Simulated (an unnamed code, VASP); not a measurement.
**One calculation of OsIF, two programs**

```
Os F I
1.0
     3.77032    0.00000    0.00000
    -1.88516    3.26519    0.00000
     0.00000    0.00000   29.52740
Os F I
1 1 1
Direct
  0.00000 0.00000 0.30785
  0.33333 0.66667 0.34137
  0.66667 0.33333 0.26518
```

Alike in both runs: task single point; functional PBE; k mesh 12 × 12 × 1; no spin polarisation.

|  | VASP | unnamed code |
| --- | --- | --- |
| version | VASP 6.6.1 | unnamed code |
| potentials or method | VASP PAW PBE potentials, release 64 (Os, F, I) | plane waves, PAW |
| plane-wave cutoff (eV) | 520 | 420 |
| occupations | gaussian, width 0.01 eV | fixed |
| valence electrons in the cell | 22 | 40 |

|  | VASP | unnamed code | unnamed code less VASP |
| --- | --- | --- | --- |
| gap on the k mesh at the Fermi level (eV) | 1.37 | 1.38 | +0.005 |
| rms of the force components (eV/Å) | 0.096 | 0.091 | -0.0051 |

Atom by atom the forces differ by 0.007 eV/Å (rms over components). VASP's potentials hold 22 valence electrons a cell and the unnamed code's 40, so a difference there can come from the potentials and not from the codes.

Neither program's run includes spin-orbit coupling.

Run times:

- unnamed code: 12 s of wall time on 2 threads of an Arm Neoverse V1, started by `dft run input.yaml --threads 2 --pin off --max-ram 2764MiB --backend cpu --events-out ev --progress --plain --runs-dir out`.

Each run was timed once on a shared host, so it is rough. A run may also have computed things that aren't shown. The unnamed code was a development build. These times show the scale of the cost.
